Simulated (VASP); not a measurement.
# MgPt2O3 in VASP: single point with PBEsol

Aim: the single point of MgPt2O3 with PBEsol.

All numbers are computed with VASP 6.6.1; they aren't measurements. Logs are shortened: lines on timing, memory, paths and dates and some standing lists are left out, and cuts for length are marked.

**1. The cell of the first run**

The typed cell holds 12 atoms: a = 4.537 Å, b = 6.418 Å, c = 7.581 Å, α = 102.23°, β = 90.00°, γ = 134.98°.

**2. Single point, PBEsol**

INCAR

```
SYSTEM = MgPt2O3
PREC = Accurate
ENCUT = 600
EDIFF = 1E-6
ISMEAR = -1
SIGMA = 0.05
LREAL = .FALSE.
LASPH = .TRUE.
NELM = 120
ALGO = Normal
ISIF = 2
LWAVE = .FALSE.
LCHARG = .TRUE.
GGA = PS
LELF = .TRUE.
LVHAR = .TRUE.
NBANDS = 52
GGA_COMPAT = .FALSE.
```

KPOINTS

```
Automatic mesh
0
G
  6 6 2
  0 0 0
```

POSCAR

```
MgPt2O3
1.0
    4.5366575176     -0.0008588417      0.0022366075
   -4.5354686849      4.4843047525     -0.7129118305
   -0.0039150611     -1.1099579180      7.4993649319
Mg Pt O
2 4 6
Direct
    0.0563240316     -0.0056067082      0.0035862763
    0.0563256330      0.4943993916      0.0035844997
    0.3934798162      0.3315946114      0.6781426563
    0.7190846750      0.1571030320      0.3290308376
    0.3936412424      0.8316773150      0.6781344684
    0.7190734184      0.6571484213      0.3290342696
    0.1316265577      0.3197043906      0.1541622966
    0.4810069980      0.1690836568      0.8530070537
    0.3063844852     -0.0056000822      0.5035830452
    0.1316251449      0.8197031483      0.1541684645
    0.4810079746      0.6690883390      0.8530030796
    0.3063816748      0.4943932661      0.5035886992
```

Potentials or basis: VASP PAW PBE potentials, release 64 (Mg, Pt, O).

The run is started by

```bash
> cat potpaw_PBE.64/Mg/POTCAR potpaw_PBE.64/Pt/POTCAR potpaw_PBE.64/O/POTCAR > POTCAR
> mpirun -np 1 vasp_std > vasp.out
```

OUTCAR:

```text
SYSTEM = MgPt2O3
   PREC = Accurate
   ENCUT = 600
   EDIFF = 1E-6
   ISMEAR = -1
   LREAL = .FALSE.
   LASPH = .TRUE.
   NELM = 120
   ISIF = 2
   GGA = PS

 ion  position               nearest neighbor table
   1  0.056  0.994  0.004-   8 1.94  10 1.94   7 1.94  11 1.94   2 3.21   2 3.21   2 3.21   2 3.21
                             4 3.27   5 3.27   5 3.27   4 3.27   3 3.27   6 3.27   6 3.27   3 3.27
   2  0.056  0.494  0.004-  11 1.94   7 1.94  10 1.94   8 1.94   1 3.21   1 3.21   1 3.21   1 3.21
                             3 3.27   6 3.27   6 3.27   3 3.27   4 3.27   5 3.27   5 3.27   4 3.27
   3  0.393  0.332  0.678-  12 2.04   9 2.04  11 2.04   8 2.04   5 3.21   5 3.21   5 3.21   5 3.21
                             2 3.27   2 3.27   1 3.27   1 3.27   4 3.39   4 3.39   6 3.39   6 3.40
   4  0.719  0.157  0.329-   9 2.04  12 2.04  10 2.04   7 2.04   6 3.21   6 3.21   6 3.21   6 3.21
                             1 3.27   1 3.27   2 3.27   2 3.27   3 3.39   3 3.39   5 3.40   5 3.40
   5  0.394  0.832  0.678-   9 2.04  12 2.04   8 2.04  11 2.04   3 3.21   3 3.21   3 3.21   3 3.21
                             1 3.27   1 3.27   2 3.27   2 3.27   6 3.39   6 3.39   4 3.40   4 3.40
   6  0.719  0.657  0.329-  12 2.04   9 2.04   7 2.04  10 2.04   4 3.21   4 3.21   4 3.21   4 3.21
                             2 3.27   2 3.27   1 3.27   1 3.27   5 3.39   5 3.39   3 3.39   3 3.40
   7  0.132  0.320  0.154-   2 1.94   1 1.94   6 2.04   4 2.04
   8  0.481  0.169  0.853-   1 1.94   2 1.94   5 2.04   3 2.04
   9  0.306  0.994  0.504-   4 2.04   5 2.04   3 2.04   6 2.04
  10  0.132  0.820  0.154-   1 1.94   2 1.94   4 2.04   6 2.04
  11  0.481  0.669  0.853-   2 1.94   1 1.94   3 2.04   5 2.04
  12  0.306  0.494  0.504-   6 2.04   3 2.04   5 2.04   4 2.04

  LATTYP: Found a simple monoclinic cell.
 ALAT       =     4.5394215403
 B/A-ratio  =     0.9993912462
 C/A-ratio  =     1.6699664788
 COS(beta)  =    -0.2993235205

  Lattice vectors:

 A1 = (   0.0011888327,   4.4834459108,  -0.7106752230)
 A2 = (   4.5366575176,  -0.0008588417,   0.0022366075)
 A3 = (   0.0027262284,  -3.3734879928,  -6.7886897089)

Analysis of symmetry for initial positions (statically):
=====================================================================
 Subroutine PRICEL returns:
 Original cell was already a primitive cell.

 Routine SETGRP: Setting up the symmetry group for a
 simple monoclinic supercell.

 Subroutine GETGRP returns: Found  1 space group operations
 (whereof  1 operations were pure point group operations)
 out of a pool of  4 trial point group operations.

The static configuration has the point symmetry C_1 .

Analysis of symmetry for dynamics (positions and initial velocities):
=====================================================================
 Subroutine PRICEL returns:
 Original cell was already a primitive cell.

 Routine SETGRP: Setting up the symmetry group for a
 simple monoclinic supercell.

 Subroutine GETGRP returns: Found  1 space group operations
 (whereof  1 operations were pure point group operations)
 out of a pool of  4 trial point group operations.

The dynamic configuration has the point symmetry C_1 .

 Subroutine INISYM returns: Found  1 space group operations
 (whereof  1 operations are pure point group operations),
 and found     1 'primitive' translations

----------------------------------------------------------------------------------------

                                     Primitive cell

  volume of cell :     148.9575

  direct lattice vectors                    reciprocal lattice vectors
     4.536657518 -0.000858842  0.002236608     0.220453113  0.228360003  0.033913949
    -4.535468685  4.484304752 -0.712911830     0.000026573  0.228401177  0.033804969
    -0.003915061 -1.109957918  7.499364932    -0.000063222  0.021644386  0.136548110

  length of vectors
     4.536658150  6.417765077  7.581061686     0.319214696  0.230889312  0.138252920

  position of ions in fractional coordinates (direct lattice)
     0.056324032  0.994393292  0.003586276
     0.056325633  0.494399392  0.003584500
     0.393479816  0.331594611  0.678142656
     0.719084675  0.157103032  0.329030838
     0.393641242  0.831677315  0.678134468
     0.719073418  0.657148421  0.329034270
     0.131626558  0.319704391  0.154162297
     0.481006998  0.169083657  0.853007054
     0.306384485  0.994399918  0.503583045
     0.131625145  0.819703148  0.154168465
     0.481007975  0.669088339  0.853003080
     0.306381675  0.494393266  0.503588699

  ion indices of the primitive-cell ions
   primitive index   ion index
                 1           1
                 2           2
                 3           3
                 4           4
                 5           5
                 6           6
                 7           7
                 8           8
                 9           9
                10          10
                11          11
                12          12

----------------------------------------------------------------------------------------

 KPOINTS: Automatic mesh

Automatic generation of k-mesh.
 Grid dimensions read from file:
 generate k-points for:    6    6    2

 Generating k-lattice:

  Cartesian coordinates                     Fractional coordinates (reciprocal lattice)
     0.036742186  0.038060000  0.005652325     0.166666667 -0.000000000  0.000000000
     0.000004429  0.038066863  0.005634161     0.000000000  0.166666667  0.000000000
    -0.000031611  0.010822193  0.068274055    -0.000000000  0.000000000  0.500000000

  Length of vectors
     0.053202449  0.038481552  0.069126460

  Shift w.r.t. Gamma in fractional coordinates (k-lattice)
     0.000000000  0.000000000  0.000000000

 Subroutine IBZKPT returns following result:
 ===========================================

 Found     40 irreducible k-points:

 Following reciprocal coordinates:
            Coordinates               Weight
  0.000000  0.000000  0.000000      1.000000
  0.166667  0.000000  0.000000      2.000000
  0.166667 -0.333333  0.000000      2.000000
  0.333333 -0.000000  0.000000      2.000000
  0.333333  0.333333  0.000000      2.000000
  0.500000  0.000000 -0.000000      1.000000
[... 16 lines left out ...]
  0.166667 -0.333333  0.500000      2.000000
  0.333333 -0.000000  0.500000      2.000000
 [... further k-points ...]
   k-points           NKPTS =     40   k-points in BZ     NKDIM =     40   number of bands    NBANDS=     52
   number of dos      NEDOS =    301   number of ions     NIONS =     12
   total plane-waves  NPLWV = 124416
   dimension x,y,z NGX =    36 NGY =   54 NGZ =   64
   dimension x,y,z NGXF=    72 NGYF=  108 NGZF=  128
   ions per type =               2   4   6
   NGX,Y,Z   is equivalent  to a cutoff of  13.19, 13.99, 14.03 a.u.
   NGXF,Y,Z  is equivalent  to a cutoff of  26.38, 27.98, 28.07 a.u.
 SYSTEM =  MgPt2O3
   PREC   = accura    normal or accurate (medium, high low for compatibility)
   ISTART =      0    job   : 0-new  1-cont  2-samecut
   ICHARG =      2    charge: 1-file 2-atom 10-const
   ISPIN  =      1    spin polarized calculation?
   LNONCOLLINEAR =      F non collinear calculations
   LSORBIT =      F    spin-orbit coupling
   LASPH  =      T    aspherical Exc in radial PAW
   ENCUT  =  600.0 eV  44.10 Ry    6.64 a.u.   9.06 12.82 15.14*2*pi/ulx,y,z
   NELM   =    120;   NELMIN=  2; NELMDL= -5     # of ELM steps
   EDIFF  = 0.1E-05   stopping-criterion for ELM
   LREAL  =      F    real-space projection
   EDIFFG = 0.1E-04   stopping-criterion for IOM
   NSW    =      0    number of steps for IOM
   IBRION =     -1    ionic relax: 0-MD 1-quasi-New 2-CG
   NFREE  =      0    steps in history (QN), initial steepest desc. (CG)
   ISIF   =      2    stress and relaxation
   ISYM   =      2    0-nonsym 1-usesym 2-fastsym
   POTIM  = 0.5000    time-step for ionic-motion
   TEBEG  =    0.0;   TEEND  =   0.0 temperature during run
   PSTRESS=    0.0 pullay stress
   NELECT =      80.0000    total number of electrons
   NUPDOWN=      -1.0000    fix difference up-down
   EMIN   =  10.00;   EMAX   =-10.00  energy-range for DOS
   EFERMI =   0.00;   METHOD = LEGACY
   ISMEAR =    -1;   SIGMA  =   0.05  broadening in eV -4-tet -1-fermi 0-gaus
   EFERMI_NEDOS =   21; number of points for ismear=-14 and -15
   IALGO  =     38    algorithm
   IMIX   =      4    mixing-type and parameters
     AMIX     =   0.40;   BMIX     =  1.00
     AMIX_MAG =   1.60;   BMIX_MAG =  1.00
  volume/ion in A,a.u.               =      12.41        83.77
  Fermi-wavevector in a.u.,A,eV,Ry     =   1.330712  2.514681 24.093121  1.770794
  Thomas-Fermi vector in A             =   2.459778
   LORBIT       =      0    0 simple, 1 ext, 2 COOP (PROOUT), +10 PAW based schemes
   GGA     = PS    functional components
   LHFCALC =     F    Hartree Fock is set to
   AEXX    =    0.0000 exact exchange contribution
   IVDW    =     0    specifies the selected vdW correction
   LEPSILON=     F    determine dielectric tensor
   LRPA    =     F    only Hartree local field effects (RPA)
 non-spin polarized calculation
  energy-cutoff  :      600.00
  volume of cell :      148.96
 maximum number of plane-waves:      4988
   NGX = 19   NGY = 25   NGZ = 31

 number of electron      80.0000006 magnetization

 Free energy of the ion-electron system (eV)
  ---------------------------------------------------
  ext. energy  EPLUGINS =         0.00000000
  ---------------------------------------------------
  free energy    TOTEN  =       -75.40133937 eV

  energy without entropy =      -75.39600263  energy(sigma->0) =      -75.39867100

 E-fermi :   6.7191     XC(G=0): -11.5147

 val. band max:        6.6389337857   @ k =   0.0000   0.0000   0.0000
 cond. band min:       6.7908859055   @ k =   0.0000  -0.0000   0.5000
 fundamental gap:      0.1519521197
 Fermi energy:         6.7190888994

 k-point     1 :       0.0000    0.0000    0.0000
  band No.  band energies     occupation
      1     -14.7046      2.00000
      2     -14.0321      2.00000
      3     -13.1357      2.00000
      4     -13.1199      2.00000
      5     -12.9024      2.00000
      6     -12.8978      2.00000
[... 44 lines left out ...]
     51      14.7590      0.00000
     52      14.9258      0.00000

 k-point     2 :       0.1667    0.0000    0.0000
  band No.  band energies     occupation
      1     -14.5926      2.00000
      2     -14.0801      2.00000
      3     -13.2101      2.00000
      4     -13.0173      2.00000
      5     -12.9510      2.00000
      6     -12.9450      2.00000
[... 44 lines left out ...]
     51      14.2732      0.00000
     52      14.6956      0.00000

 k-point     3 :       0.1667   -0.3333    0.0000
  band No.  band energies     occupation
      1     -14.5926      2.00000
      2     -14.0801      2.00000
      3     -13.2101      2.00000
      4     -13.0172      2.00000
      5     -12.9510      2.00000
      6     -12.9450      2.00000
[... 44 lines left out ...]
     51      14.2732      0.00000
     52      14.7165      0.00000
[... 1046 lines left out ...]
 k-point    23 :       0.1667   -0.3333    0.5000
  band No.  band energies     occupation
      1     -14.5539      2.00000
      2     -14.0801      2.00000
      3     -13.4471      2.00000
      4     -12.9514      2.00000
      5     -12.9446      2.00000
      6     -12.8101      2.00000
[... 44 lines left out ...]
     51      14.2701      0.00000
     52      14.5797      0.00000

 k-point    24 :       0.3333   -0.0000    0.5000
  band No.  band energies     occupation
      1     -14.4038      2.00000
      2     -14.2430      2.00000
      3     -13.2163      2.00000
      4     -13.0453      2.00000
      5     -12.9490      2.00000
      6     -12.8982      2.00000
[... 44 lines left out ...]
     51      12.9964      0.00000
     52      13.2343      0.00000

 [... further k-points ...]

------------------------ aborting loop because EDIFF is reached ----------------------------------------

  FORCE on cell =-STRESS in cart. coord.  units (eV):
  Direction    XX          YY          ZZ          XY          YZ          ZX
  --------------------------------------------------------------------------------------
  -------------------------------------------------------------------------------------
  Total        0.1860285      0.1692405      0.2389918      0.0002745      0.0104331     -0.0001102
  in kB        2.0009108      1.8203409      2.5705814      0.0029523      0.1122178     -0.0011854
  external PRESSURE =       2.1306110 kB  Pullay stress =       0.0000000 kB

 VOLUME and BASIS-vectors are now :
 -----------------------------------------------------------------------------
  energy-cutoff  :      600.00
  volume of cell :      148.96
      direct lattice vectors                 reciprocal lattice vectors
     4.536657518 -0.000858842  0.002236608     0.220453113  0.228360003  0.033913949
    -4.535468685  4.484304752 -0.712911830     0.000026573  0.228401177  0.033804969
    -0.003915061 -1.109957918  7.499364932    -0.000063222  0.021644386  0.136548110

 POSITION                                       TOTAL-FORCE (eV/Angst)
 -----------------------------------------------------------------------------------
     -4.25453      4.45513     -0.68189        -0.000114     -0.000116      0.000029
     -1.98682      2.21301     -0.32546        -0.000302     -0.000123      0.000001
      0.27849      0.73392      4.85012         0.003992      0.004186     -0.000801
      2.54842      0.33867      2.35713        -0.001364      0.001223     -0.000408
     -1.98889      2.97646      4.49355        -0.000298     -0.000700      0.000932
      0.28043      2.58102      2.00067         0.003007     -0.001546     -0.000364
     -0.85347      1.26243      0.92849        -0.000146     -0.009161     -0.058200
      1.41195     -0.18899      6.27755        -0.000423      0.008501      0.058245
     -3.12208      3.89997      3.06832        -0.001645     -0.000990      0.000644
     -3.12120      3.50457      0.57208        -0.000360     -0.009125     -0.058610
     -0.85580      2.05319      5.92106        -0.000558      0.008580      0.058755
     -0.85433      1.65778      3.42482        -0.001790     -0.000729     -0.000222
 -----------------------------------------------------------------------------------
    total drift:                               -0.000276      0.000001      0.000308

  FREE ENERGIE OF THE ION-ELECTRON SYSTEM (eV)
  ---------------------------------------------------
  free  energy   TOTEN  =       -75.4013393699 eV

  energy  without entropy=      -75.3960026341  energy(sigma->0) =      -75.39867100
```

Wall time 20 min (1 thread of Intel Xeon 8259CL, shared host); peak memory 0.55 GiB.

What came out:

* Free energy: -75.4013 eV
* Pressure: 0.2 GPa
* Largest force: 0.059 eV/Å
* Band gap on the k mesh: 0.15 eV

Forces in eV/Å, atoms in the order of the input:
```
Mg   0.000  0.000  0.000
Mg   0.000  0.000  0.000
Pt   0.004  0.004 -0.001
Pt  -0.001  0.001  0.000
Pt   0.000 -0.001  0.001
Pt   0.003 -0.002  0.000
O    0.000 -0.009 -0.058
O    0.000  0.009  0.058
O   -0.002 -0.001  0.001
O    0.000 -0.009 -0.059
O   -0.001  0.009  0.059
O   -0.002 -0.001  0.000
```

Caveat: the k points lie up to 0.43 Å⁻¹ apart; the PAW data sets were made with another functional, which shifts forces and pressure a little; spin-orbit coupling is left out, which moves the levels of the heavy elements. A k mesh can miss the band edges.
